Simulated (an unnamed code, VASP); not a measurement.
**CoO: VASP beside the unnamed code**

```
CELL_PARAMETERS angstrom
3.19765 0.00000 0.00000
-1.59882 2.76924 0.00000
0.00000 0.00000 5.22871
ATOMIC_POSITIONS crystal
Co 0.33333 0.66667 0.50336
Co 0.00000 0.00000 0.00347
O 0.33333 0.66667 0.87156
O 0.00000 0.00000 0.37161
```

Alike in both runs: task single point; functional PBEsol; k mesh 10 × 10 × 5; occupations fermi-dirac, width 0.05 eV; collinear spin.

|  | VASP | unnamed code |
| --- | --- | --- |
| version | VASP 6.6.1 | unnamed code |
| potentials or method | VASP PAW PBE potentials, release 64 (Co, O) | unnamed-code PAW |
| plane-wave cutoff (eV) | 520 | 420 |
| valence electrons in the cell | 30 | 46 |

```csv
,VASP,unnamed code,unnamed code less VASP
gap on the k mesh at the Fermi level (eV),none,none,-
pressure (GPa),-7.5,-9.9,-2.36
"traceless stress, the component that is largest in VASP (GPa)",2.35,1.31,-1.044
rms of the force components (eV/Å),0.151,0.057,-0.0938
net moment per atom (μB),1.45,0.00,-1.446
size of the moment on the site where the two differ most (μB),2.47,2.09,-0.385
```

The net moments are unlike, so the other rows may belong to different states. VASP's potentials were made for PBE, not for PBEsol. Site moments also hang on the region over which each program counts them. Atom by atom the forces differ by 0.208 eV/Å (rms over components). A gap of «none» marks a metal or a gap that the smearing closes. VASP's potentials hold 30 valence electrons a cell and the unnamed code's 46, so a difference there can come from the potentials and not from the codes.

Cost of the runs:

- unnamed code: 74 s of wall time on 2 threads of an Intel Xeon at 2.5 GHz (Skylake/Cascade Lake), started by `dft run input.yaml --threads 2 --pin off --max-ram 5632MiB --backend cpu --events-out ev --progress --plain --runs-dir out`.

Each run was timed once on a host shared with other jobs, which can slow it. A run may also have computed things that aren't shown. The unnamed code was a development build. These times show the scale of the cost.
